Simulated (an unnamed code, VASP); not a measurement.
MgO in VASP and in the unnamed code

```
CELL_PARAMETERS angstrom
3.12400 0.00000 0.00000
-1.56200 2.70546 0.00000
0.00000 0.00000 28.00000
ATOMIC_POSITIONS crystal
Mg 0.33333 0.66667 0.50255
O 0.66667 0.33333 0.49745
```

Alike in both runs: task single point; functional LDA; k mesh 9 × 9 × 1; occupations gaussian, width 0.02 eV; no spin polarisation.

|  | VASP | unnamed code |
| --- | --- | --- |
| version | VASP 6.6.1 | unnamed code |
| potentials or method | VASP PAW LDA potentials, release 64 (Mg, O), cutoff 520 eV | scalar-relativistic, plane waves, PAW |
| valence electrons in the cell | 8 | 16 |

VASP gave:

```
gap on the k mesh at the Fermi level (eV) : 3.47
least direct gap on the mesh (eV)         : 3.64
rms of the force components (eV/Å)        : 0.339
```

Estimate the unnamed code's values.

gap on the k mesh at the Fermi level (eV): 3.48; least direct gap on the mesh (eV): 3.65; rms of the force components (eV/Å): 0.336.

LDA's correlation is that of Perdew and Zunger in VASP and of Perdew and Wang (1992) in the unnamed code. Atom by atom the forces differ by 0.003 eV/Å (rms over components). VASP's potentials hold 8 valence electrons a cell and the unnamed code's 16, so a difference there can come from the potentials and not from the codes.

How long it took:

|  | VASP | unnamed code |
| --- | --- | --- |
| wall time | not given | 0.62 s |
| run on | 1 core | 4 threads |
| processor | Intel Xeon 6975P-C (Granite Rapids) | Intel Xeon 6975P-C (Granite Rapids) |
| launch command | `mpirun -np 1 vasp_std > vasp.out` | `dft run input.yaml --threads 4 --pin off --max-ram 12288MiB --backend cpu --events-out ev --progress --plain --runs-dir out` |

Each time is that of a single run on a shared host, so it is rough. A time includes anything else that the run computed. The unnamed code was a development build.
